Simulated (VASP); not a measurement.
# ReAu2 (P3m1) in VASP: settings compared, part 2 of 2

VASP 6.6.1. Earlier steps stand in the parts before.

## 3. Single point, r2SCAN

POSCAR reads:

```
ReAu2
1.0
    3.2170500000      0.0000000000      0.0000000000
   -1.6085250000      2.7860530000      0.0000000000
    0.0000000000      0.0000000000      5.2436810000
Au Re
2 1
Direct
    0.3333300000      0.6666700000      0.2610000000
    0.6666700000      0.3333300000      0.7960000000
    0.0000000000      0.0000000000      0.0280000000
```

INCAR.step1 reads:

```
PREC = Accurate
ENCUT = 520
ISMEAR = -1
SIGMA = 0.1
LREAL = False
LASPH = True
NELM = 100
NBANDS = 22
GGA = PE
ALGO = Normal
EDIFF = 1E-4
LWAVE = True
LCHARG = False
```

INCAR.step2 reads:

```
PREC = Accurate
ENCUT = 520
EDIFF = 1E-7
ISMEAR = -1
SIGMA = 0.1
LREAL = False
LASPH = True
NELM = 100
ALGO = Normal
ISIF = 2
LWAVE = False
LCHARG = True
METAGGA = R2SCAN
LMIXTAU = True
LELF = True
LVHAR = True
NBANDS = 22
ISTART = 1
```

KPOINTS reads:

```
regular mesh
0
Gamma
  6 6 4
```

Potentials or basis: VASP PAW PBE potentials, release 64 (Au, Re).

The run is started by

```
$ cat potpaw_PBE.64/Au/POTCAR potpaw_PBE.64/Re/POTCAR > POTCAR
$ cp INCAR.step1 INCAR
$ mpirun -np 1 vasp_std > vasp.out
$ cp INCAR.step2 INCAR
$ mpirun -np 1 vasp_std > vasp.out
```

OUTCAR:

```text
PREC = Accurate
   ENCUT = 520
   EDIFF = 1E-7
   ISMEAR = -1
   LREAL = False
   LASPH = True
   NELM = 100
   ISIF = 2
   METAGGA = R2SCAN
   ISTART = 1

 ion  position               nearest neighbor table
   1  0.333  0.667  0.261-   3 2.22   3 2.22   3 2.22   2 3.07   2 3.07   2 3.07   2 3.36   2 3.36
                             2 3.36
   2  0.667  0.333  0.796-   3 2.22   3 2.22   3 2.22   1 3.07   1 3.07   1 3.07   1 3.36   1 3.36
                             1 3.36
   3  0.000  0.000  0.028-   2 2.22   2 2.22   2 2.22   1 2.22   1 2.22   1 2.22

  LATTYP: Found a hexagonal cell.
 ALAT       =     3.2170500000
 C/A-ratio  =     1.6299656518

  Lattice vectors:

 A1 = (   3.2170500000,   0.0000000000,   0.0000000000)
 A2 = (  -1.6085250000,   2.7860530000,   0.0000000000)
 A3 = (   0.0000000000,   0.0000000000,   5.2436810000)

Analysis of symmetry for initial positions (statically):
=====================================================================
 Subroutine PRICEL returns:
 Original cell was already a primitive cell.

 Routine SETGRP: Setting up the symmetry group for a
 hexagonal supercell.

[... 165 lines left out ...]
  energy without entropy =     -141.86305733  energy(sigma->0) =     -141.90323129

 E-fermi :  10.8700     XC(G=0): -13.8726

 val. band max:       10.7820390094   @ k =   0.3333  -0.0000   0.0000
 cond. band min:      10.9133107724   @ k =   0.1667  -0.0000   0.0000
 fundamental gap:      0.1312717630
 Fermi energy:        10.8700086185

 k-point     1 :       0.0000    0.0000    0.0000
  band No.  band energies     occupation
      1      -1.3497      2.00000
      2       0.5964      2.00000
      3       0.5965      2.00000
      4       1.3018      2.00000
      5       1.3018      2.00000
      6       1.3021      2.00000
[... 589 lines left out ...]
     21      18.8284      0.00000
     22      22.5045      0.00000

 [... further k-points ...]

------------------------ aborting loop because EDIFF is reached ----------------------------------------

  FORCE on cell =-STRESS in cart. coord.  units (eV):
  Direction    XX          YY          ZZ          XY          YZ          ZX
  --------------------------------------------------------------------------------------
  -------------------------------------------------------------------------------------
  Total       43.1681166     43.1670332     35.4930146     -0.0010986     -0.0006964      0.0012064
  in kB     1471.6015467   1471.5646127   1209.9572389     -0.0374518     -0.0237398      0.0411259
  external PRESSURE =    1384.3744661 kB  Pullay stress =       0.0000000 kB

 VOLUME and BASIS-vectors are now :
 -----------------------------------------------------------------------------
  energy-cutoff  :      520.00
  volume of cell :       47.00
      direct lattice vectors                 reciprocal lattice vectors
     3.217050000  0.000000000  0.000000000     0.310843785  0.179465358  0.000000000
    -1.608525000  2.786053000  0.000000000     0.000000000  0.358930717  0.000000000
     0.000000000  0.000000000  5.243681000     0.000000000  0.000000000  0.190705728

 POSITION                                       TOTAL-FORCE (eV/Angst)
 -----------------------------------------------------------------------------------
     -0.00002      1.85738      1.36860         0.000507     -0.000293     14.587016
      1.60854      0.92868      4.17397        -0.000512      0.000296    -14.698167
      0.00000      0.00000      0.14682         0.000006     -0.000003      0.111151
 -----------------------------------------------------------------------------------
    total drift:                                0.000000      0.000000     -0.000090

  FREE ENERGIE OF THE ION-ELECTRON SYSTEM (eV)
  ---------------------------------------------------
  free  energy   TOTEN  =      -141.9434052414 eV

  energy  without entropy=     -141.8630573324  energy(sigma->0) =     -141.90323129
```

It took 2 min on 1 thread of AMD EPYC 9R45 (Zen 5), shared host; peak memory 0.17 GiB.

What came out:

* Free energy: -141.9434 eV
* Pressure: 138.4 GPa
* Largest force: 14.698 eV/Å
* Band gap on the k mesh: zero (an odd number of electrons rules out a gap without spin polarisation)

Forces on the atoms (eV/Å):
```
Au    0.001   0.000  14.587
Au   -0.001   0.000 -14.698
Re    0.000   0.000   0.111
```

Levels at points of the mesh, in eV from the Fermi level:
```
           k point  band 12  band 13  band 14  band 15  band 16  band 17  band 18  band 19
(0.00, 0.00, 0.00)    -4.15    -1.99     0.44     0.44     2.54     2.54     2.81    10.31
(0.50, 0.00, 0.00)    -4.07    -2.91    -1.95     0.88     1.27     1.83     2.36     3.46
(0.50, 0.50, 0.00)    -4.07    -2.91    -1.95     0.88     1.27     1.83     2.36     3.46
(0.00, 0.00, 0.50)    -6.23    -0.30     0.50     0.50     2.93     2.93     6.90     8.53
(0.50, 0.00, 0.50)    -4.67    -2.41    -2.06    -0.62    -0.20     1.74     2.71     3.85
(0.50, 0.50, 0.50)    -4.67    -2.41    -2.06    -0.62    -0.20     1.74     2.71     3.85
```

Caveat: the k points lie up to 0.38 Å⁻¹ apart, too coarse for converged energies and pressures of a metal; the PAW data sets were made with another functional, which shifts forces and pressure a little; spin-orbit coupling is left out, which moves the levels of the heavy elements.

## 4. Single point, r2SCAN

POSCAR is that of step 3.

INCAR.step1 reads:

```
PREC = Accurate ; ENCUT = 520
ISMEAR = 1 ; SIGMA = 0.001
LREAL = F ; LASPH = T
NELM = 100 ; NBANDS = 22
GGA = PE ; ALGO = Normal
EDIFF = 1E-4 ; LWAVE = T
LCHARG = F
```

INCAR.step2 reads:

```
PREC = Accurate ; ENCUT = 520
EDIFF = 1E-6 ; ISMEAR = 1
SIGMA = 0.001 ; LREAL = F
LASPH = T ; NELM = 100
ALGO = Normal ; ISIF = 2
LWAVE = F ; LCHARG = F
METAGGA = R2SCAN ; LMIXTAU = T
NBANDS = 22 ; ISTART = 1
```

KPOINTS is that of step 3.

The run is started by

```
$ cat potpaw_PBE.64/Au/POTCAR potpaw_PBE.64/Re/POTCAR > POTCAR
$ cp INCAR.step1 INCAR
$ mpirun -np 1 vasp_std > vasp.out
$ cp INCAR.step2 INCAR
$ mpirun -np 1 vasp_std > vasp.out
```

It took 1.8 min on 1 thread of AMD EPYC 9R45 (Zen 5), shared host; peak memory 0.17 GiB.

It converged, with:

```
Free energy            : -141.9100 eV
Pressure               : 138.1 GPa
Largest force          : 14.674 eV/Å
Band gap on the k mesh : zero (an odd number of electrons rules out a gap without spin polarisation)
```

Forces on the atoms (eV/Å):
```
Au    0.000   0.000  14.561
Au    0.000   0.000 -14.674
Re    0.000   0.000   0.113
```

Stress tensor (GPa, compression positive):
```
146.63   0.01   0.00
  0.01 146.64   0.00
  0.00   0.00 121.15
```

Levels at points of the mesh, in eV from the Fermi level:
| k point | band 12 | band 13 | band 14 | band 15 | band 16 | band 17 | band 18 | band 19 |
| --- | --- | --- | --- | --- | --- | --- | --- | --- |
| (0.00, 0.00, 0.00) | -4.18 | -2.02 | 0.39 | 0.39 | 2.49 | 2.49 | 2.77 | 10.27 |
| (0.50, 0.00, 0.00) | -4.11 | -2.95 | -2.00 | 0.83 | 1.23 | 1.80 | 2.31 | 3.43 |
| (0.50, 0.50, 0.00) | -4.11 | -2.95 | -2.00 | 0.83 | 1.23 | 1.80 | 2.31 | 3.43 |
| (0.00, 0.00, 0.50) | -6.26 | -0.35 | 0.45 | 0.45 | 2.88 | 2.88 | 6.86 | 8.50 |
| (0.50, 0.00, 0.50) | -4.71 | -2.45 | -2.11 | -0.65 | -0.24 | 1.69 | 2.66 | 3.81 |
| (0.50, 0.50, 0.50) | -4.71 | -2.45 | -2.11 | -0.65 | -0.24 | 1.69 | 2.66 | 3.81 |

Caveat: the k points lie up to 0.38 Å⁻¹ apart, too coarse for converged energies and pressures of a metal; the PAW data sets were made with another functional, which shifts forces and pressure a little; spin-orbit coupling is left out, which moves the levels of the heavy elements.

## 5. Single point, r2SCAN

POSCAR is that of step 4.

INCAR.step1 reads:

```
SYSTEM = ReAu2
ALGO = Normal ; EDIFF = 1E-4
ENCUT = 520 ; GGA = PE
ISMEAR = -1 ; LASPH = .True.
LCHARG = .False. ; LREAL = .False.
LWAVE = .True. ; NBANDS = 22
NELM = 60 ; PREC = Accurate
SIGMA = 0.1
```

INCAR.step2 reads:

```
SYSTEM = ReAu2
ALGO = Normal ; EDIFF = 1E-6
ENCUT = 520 ; ISIF = 2
ISMEAR = -1 ; ISTART = 1
LASPH = .True. ; LCHARG = .False.
LMIXTAU = .True. ; LREAL = .False.
LWAVE = .False. ; METAGGA = R2SCAN
NBANDS = 22 ; NELM = 60
PREC = Accurate ; SIGMA = 0.1
```

KPOINTS reads:

```
k-points
0
Gamma
  8 8 5
  0 0 0
```

The run is started by

```
$ cat potpaw_PBE.64/Au/POTCAR potpaw_PBE.64/Re/POTCAR > POTCAR
$ cp INCAR.step1 INCAR
$ mpirun -np 1 vasp_std > vasp.out
$ cp INCAR.step2 INCAR
$ mpirun -np 1 vasp_std > vasp.out
```

It took 3.5 min on 1 thread of AMD EPYC 9R45 (Zen 5), shared host; peak memory 0.21 GiB.

It converged, with:

* Free energy: -141.9322 eV
* Pressure: 138.7 GPa
* Largest force: 14.750 eV/Å
* Band gap on the k mesh: zero (an odd number of electrons rules out a gap without spin polarisation)

Forces in eV/Å, atoms in the order of the input:
```
Au    0.001   0.000  14.640
Au   -0.001   0.000 -14.750
Re    0.000   0.000   0.111
```

Stress tensor (GPa, compression positive):
```
147.64   0.00   0.00
  0.00 147.64   0.00
  0.00   0.00 120.80
```

Levels at points of the mesh, in eV from the Fermi level:
| k point | band 13 | band 14 | band 15 | band 16 | band 17 | band 18 |
| --- | --- | --- | --- | --- | --- | --- |
| (0.00, 0.00, 0.00) | -2.02 | 0.43 | 0.43 | 2.54 | 2.54 | 2.79 |
| (0.50, 0.00, 0.00) | -2.94 | -1.96 | 0.87 | 1.26 | 1.80 | 2.36 |
| (0.50, 0.50, 0.00) | -2.94 | -1.96 | 0.87 | 1.26 | 1.80 | 2.36 |

Caveat: the stress differs along the axes, from 121 to 148 GPa; the PAW data sets were made with another functional, which shifts forces and pressure a little; spin-orbit coupling is left out, which moves the levels of the heavy elements.

## 6. Overview

```csv
level,k mesh,smearing,gap on the mesh (eV),pressure (GPa),largest force (eV/Å)
revPBE,6 × 6 × 4,fermi-dirac 0.1 eV,none,144.3,15.12
r2SCAN,6 × 6 × 4,fermi-dirac 0.1 eV,none,138.4,14.70
r2SCAN,6 × 6 × 4,methfessel-paxton 0.001 eV,none,138.1,14.67
r2SCAN,8 × 8 × 5,fermi-dirac 0.1 eV,none,138.7,14.75
```

Alike in all rows: task single point; potentials or basis VASP PAW PBE potentials, release 64 (Au, Re); no spin polarisation; cell as given; cutoff (eV) 520.

Caveats: some runs use coarse meshes; the PAW data sets were made with another functional, which shifts forces and pressure a little; spin-orbit coupling is left out, which moves the levels of the heavy elements; the stress differs along the axes, from 121 to 148 GPa (at least some runs).

Total energies depend on the potentials used, so only differences within one code and one set of settings carry meaning.

The gap in the log of VASP goes by the Fermi energy; the results here count the filled bands.